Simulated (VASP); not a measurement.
Crystal: Nb.

```
CELL_PARAMETERS angstrom
2.96000 0.00000 0.00000
-1.48000 2.56344 0.00000
0.00000 0.00000 4.83368
ATOMIC_POSITIONS crystal
Nb 0.33333 0.66667 0.25000
Nb 0.66667 0.33333 0.75000
```

This isn't the form of Nb at room conditions, which is bcc.

| Item | Value |
| --- | --- |
| Program | VASP 6.6.1 |
| Task | relaxation of cell and atoms |
| Functional | LDA |
| Potentials or basis | VASP PAW LDA potentials, release 64 (Nb_sv) |
| Cutoff | 500 eV |
| k mesh | 10 × 10 × 5 |
| Occupations | fermi-dirac, width 0.1 eV |
| Spin | no spin polarisation |

At the start: pressure -6.5 GPa; volume 18.34 Å³/atom.

**Question.** Where does the relaxation end?

**Answer.** Over 9 steps the energy falls by 86.6 meV/atom and the volume is 17.62 Å³/atom (-3.9 %); space group P6_3/mmc (No. 194, to 0.1 Å) before and after.

The path:
| step | energy change (eV) | largest force (eV/Å) | pressure (GPa) | volume (Å³) |
| --- | --- | --- | --- | --- |
| 1 | 0.0000 | 0.0000 | -6.48 | 36.68 |
| 2 | -0.0035 | 0.0000 | 14.44 | 32.85 |
| 3 | -0.0614 | 0.0000 | 3.21 | 34.66 |
| 4 | -0.1503 | 0.0000 | 4.77 | 34.34 |
| 5 | -0.1552 | 0.0000 | 5.58 | 34.22 |
| 6 | -0.1222 | 0.0000 | -8.01 | 37.03 |
| 7 | -0.1730 | 0.0000 | 0.04 | 35.25 |
| 8 | -0.1730 | 0.0000 | 0.14 | 35.23 |
| 9 | -0.1732 | 0.0000 | 0.02 | 35.25 |

Final structure:
```
Nb
1.0
     2.79832    0.00000    0.00000
    -1.39916    2.42342    0.00000
     0.00000    0.00000    5.19762
Nb
2
Direct
  0.33333 0.66667 0.25000
  0.66667 0.33333 0.75000
```

The LDA cell relaxation behind this (2 atoms in its input) took 3.1 min on one MPI rank of Intel Xeon 8481C. The command was `mpirun -np 1 vasp_std > vasp.out`. The host was shared with other jobs, which can slow a run.
